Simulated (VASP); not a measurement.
# Ru (P6_3/mmc) in VASP: single point with r2SCAN

Aim: the single point of Ru with r2SCAN.

Program: VASP 6.6.1. These are calculated values, not measurements. Logs are shortened: lines on timing, memory, paths and dates and some standing lists are left out, and cuts for length are marked.

## Step 1: The cell of the first run

It takes space group P6_3/mmc (No. 194, hexagonal). The conventional cell has a = 2.702 Å, b = 2.702 Å, c = 4.266 Å, α = 90.00°, β = 90.00°, γ = 120.00°. Ru (site symmetry -6m2) has 12 Ru at 2.64 to 2.70 Å within 3.5 Å.

## Step 2: Single point, r2SCAN

File POSCAR:

```
Ru
1.0
    2.7023804560      0.0000000000      0.0000000000
   -1.3511902280      2.3403301256      0.0000000000
    0.0000000000      0.0000000000      4.2659083000
Ru
2
Direct
    0.3333333333      0.6666666667      0.2500000000
    0.6666666667      0.3333333333      0.7500000000
```

File INCAR.step1:

```
SYSTEM = Ru
PREC = Accurate
ENCUT = 550
ISMEAR = 0
SIGMA = 0.1
LREAL = .FALSE.
LASPH = .TRUE.
NELM = 120
NBANDS = 21
GGA = PE
ALGO = Normal
EDIFF = 1E-5
LWAVE = .TRUE.
LCHARG = .FALSE.
GGA_COMPAT = .FALSE.
```

File INCAR.step2:

```
SYSTEM = Ru
PREC = Accurate
ENCUT = 550
EDIFF = 1E-6
ISMEAR = 0
SIGMA = 0.1
LREAL = .FALSE.
LASPH = .TRUE.
NELM = 120
ALGO = Normal
ISIF = 2
LWAVE = .FALSE.
LCHARG = .FALSE.
METAGGA = R2SCAN
LMIXTAU = .TRUE.
NBANDS = 21
ISTART = 1
GGA_COMPAT = .FALSE.
```

File KPOINTS:

```
regular mesh
0
G
  18 18 10
  0 0 0
```

Potentials or basis: VASP PAW PBE potentials, release 64 (Ru_pv).

On the command line:

```
> cat potpaw_PBE.64/Ru_pv/POTCAR > POTCAR
> cp INCAR.step1 INCAR
> mpirun -np 1 vasp_std > vasp.out
> cp INCAR.step2 INCAR
> mpirun -np 1 vasp_std > vasp.out
```

OUTCAR:

```text
SYSTEM = Ru
   PREC = Accurate
   ENCUT = 550
   EDIFF = 1E-6
   ISMEAR = 0
   LREAL = .FALSE.
   LASPH = .TRUE.
   NELM = 120
   ISIF = 2
   METAGGA = R2SCAN
   ISTART = 1

 ion  position               nearest neighbor table
   1  0.333  0.667  0.250-   2 2.64   2 2.64   2 2.64   2 2.64   2 2.64   2 2.64
   2  0.667  0.333  0.750-   1 2.64   1 2.64   1 2.64   1 2.64   1 2.64   1 2.64

  LATTYP: Found a hexagonal cell.
 ALAT       =     2.7023804560
 C/A-ratio  =     1.5785742864

  Lattice vectors:

 A1 = (   2.7023804560,   0.0000000000,   0.0000000000)
 A2 = (  -1.3511902280,   2.3403301256,   0.0000000000)
 A3 = (   0.0000000000,   0.0000000000,   4.2659083000)

Analysis of symmetry for initial positions (statically):
=====================================================================
 Subroutine PRICEL returns:
 Original cell was already a primitive cell.

 Routine SETGRP: Setting up the symmetry group for a
 hexagonal supercell.

 Subroutine GETGRP returns: Found 24 space group operations
 (whereof 12 operations were pure point group operations)
 out of a pool of 24 trial point group operations.

The static configuration has the point symmetry D_3d.
 The point group associated with its full space group is D_6h.

Analysis of symmetry for dynamics (positions and initial velocities):
=====================================================================
 Subroutine PRICEL returns:
 Original cell was already a primitive cell.

 Routine SETGRP: Setting up the symmetry group for a
 hexagonal supercell.

 Subroutine GETGRP returns: Found 24 space group operations
 (whereof 12 operations were pure point group operations)
 out of a pool of 24 trial point group operations.

The dynamic configuration has the point symmetry D_3d.
 The point group associated with its full space group is D_6h.

 Subroutine INISYM returns: Found 24 space group operations
 (whereof 12 operations are pure point group operations),
 and found     1 'primitive' translations

----------------------------------------------------------------------------------------

                                     Primitive cell

  volume of cell :      26.9796

  direct lattice vectors                    reciprocal lattice vectors
     2.702380456  0.000000000  0.000000000     0.370044121  0.213645073  0.000000000
    -1.351190228  2.340330126  0.000000000     0.000000000  0.427290146  0.000000000
     0.000000000  0.000000000  4.265908300     0.000000000  0.000000000  0.234416666
[... 76 lines left out ...]
   ISTART =      1    job   : 0-new  1-cont  2-samecut
   ICHARG =      0    charge: 1-file 2-atom 10-const
   ISPIN  =      1    spin polarized calculation?
   LNONCOLLINEAR =      F non collinear calculations
   LSORBIT =      F    spin-orbit coupling
   LASPH  =      T    aspherical Exc in radial PAW
   ENCUT  =  550.0 eV  40.42 Ry    6.36 a.u.   5.17  5.17  8.16*2*pi/ulx,y,z
   NELM   =    120;   NELMIN=  2; NELMDL=  0     # of ELM steps
   EDIFF  = 0.1E-05   stopping-criterion for ELM
   LREAL  =      F    real-space projection
   EDIFFG = 0.1E-04   stopping-criterion for IOM
   NSW    =      0    number of steps for IOM
   IBRION =     -1    ionic relax: 0-MD 1-quasi-New 2-CG
   NFREE  =      0    steps in history (QN), initial steepest desc. (CG)
   ISIF   =      2    stress and relaxation
   ISYM   =      2    0-nonsym 1-usesym 2-fastsym
   POTIM  = 0.5000    time-step for ionic-motion
   TEBEG  =    0.0;   TEEND  =   0.0 temperature during run
   PSTRESS=    0.0 pullay stress
   NELECT =      28.0000    total number of electrons
   NUPDOWN=      -1.0000    fix difference up-down
   EMIN   =  10.00;   EMAX   =-10.00  energy-range for DOS
   EFERMI =   0.00;   METHOD = LEGACY
   ISMEAR =     0;   SIGMA  =   0.10  broadening in eV -4-tet -1-fermi 0-gaus
   EFERMI_NEDOS =   21; number of points for ismear=-14 and -15
   IALGO  =     38    algorithm
   IMIX   =      4    mixing-type and parameters
     AMIX     =   0.40;   BMIX     =  1.00
     AMIX_MAG =   1.60;   BMIX_MAG =  1.00
  volume/ion in A,a.u.               =      13.49        91.03
  Fermi-wavevector in a.u.,A,eV,Ry     =   1.657483  3.132189 37.378612  2.747251
  Thomas-Fermi vector in A             =   2.745228
   LORBIT       =      0    0 simple, 1 ext, 2 COOP (PROOUT), +10 PAW based schemes
   METAGGA = R2SCAN    functional components
   LHFCALC =     F    Hartree Fock is set to
   AEXX    =    0.0000 exact exchange contribution
   IVDW    =     0    specifies the selected vdW correction
   LEPSILON=     F    determine dielectric tensor
   LRPA    =     F    only Hartree local field effects (RPA)
 non-spin polarized calculation
 Gauss-broadening in eV      SIGMA  =   0.10
  energy-cutoff  :      550.00
  volume of cell :       26.98
 maximum number of plane-waves:       808
 NGX is ok and might be reduce to    24

 number of electron      28.0000000 magnetization

 Free energy of the ion-electron system (eV)
  ---------------------------------------------------
  ext. energy  EPLUGINS =         0.00000000
  ---------------------------------------------------
  free energy    TOTEN  =       -50.85816308 eV

  energy without entropy =      -50.84935570  energy(sigma->0) =      -50.85375939

 E-fermi :  12.8387     XC(G=0): -15.4531

 val. band max:       12.8378329407   @ k =   0.1667   0.1111   0.3000
 cond. band min:      12.8617975903   @ k =   0.0556  -0.0000   0.1000
 fundamental gap:      0.0239646495
 Fermi energy:        12.8387440550

 k-point     1 :       0.0000    0.0000    0.0000
  band No.  band energies     occupation
      1     -32.2684      2.00000
      2     -31.2400      2.00000
      3     -31.2400      2.00000
      4     -31.0510      2.00000
      5     -31.0510      2.00000
      6     -31.0024      2.00000
[... 565 lines left out ...]
     20      21.2576      0.00000
     21      24.6517      0.00000

 [... further k-points ...]
[... 5 lines left out ...]
  --------------------------------------------------------------------------------------
  -------------------------------------------------------------------------------------
  Total        0.2483957      0.2483957      0.2776870     -0.0000000      0.0000000      0.0000000
  in kB       14.7509342     14.7509342     16.4903916     -0.0000000      0.0000000      0.0000000
  external PRESSURE =      15.3307533 kB  Pullay stress =       0.0000000 kB

 VOLUME and BASIS-vectors are now :
 -----------------------------------------------------------------------------
  energy-cutoff  :      550.00
  volume of cell :       26.98
      direct lattice vectors                 reciprocal lattice vectors
     2.702380456  0.000000000  0.000000000     0.370044121  0.213645073  0.000000000
    -1.351190228  2.340330126  0.000000000     0.000000000  0.427290146  0.000000000
     0.000000000  0.000000000  4.265908300     0.000000000  0.000000000  0.234416666

 POSITION                                       TOTAL-FORCE (eV/Angst)
 -----------------------------------------------------------------------------------
     -0.00000      1.56022      1.06648        -0.000000     -0.000000      0.000000
      1.35119      0.78011      3.19943         0.000000      0.000000      0.000000
 -----------------------------------------------------------------------------------
    total drift:                               -0.000000      0.000000     -0.000000

  FREE ENERGIE OF THE ION-ELECTRON SYSTEM (eV)
  ---------------------------------------------------
  free  energy   TOTEN  =       -50.8581630805 eV

  energy  without entropy=      -50.8493557023  energy(sigma->0) =      -50.85375939
```

Wall time 5.3 min (1 thread of Intel Xeon 8481C, shared host); peak memory 0.24 GiB.

What came out:

- Free energy: -50.8582 eV
- Pressure: 1.5 GPa
- Band gap on the k mesh: zero (bands 14 and 15 overlap by 3.29 eV)

Stress tensor (GPa, compression positive):
```
1.48 0.00 0.00
0.00 1.48 0.00
0.00 0.00 1.65
```

Caveat: the PAW data sets were made with another functional, which shifts forces and pressure a little.

The gap in the log of VASP goes by the Fermi energy; the results here count the filled bands.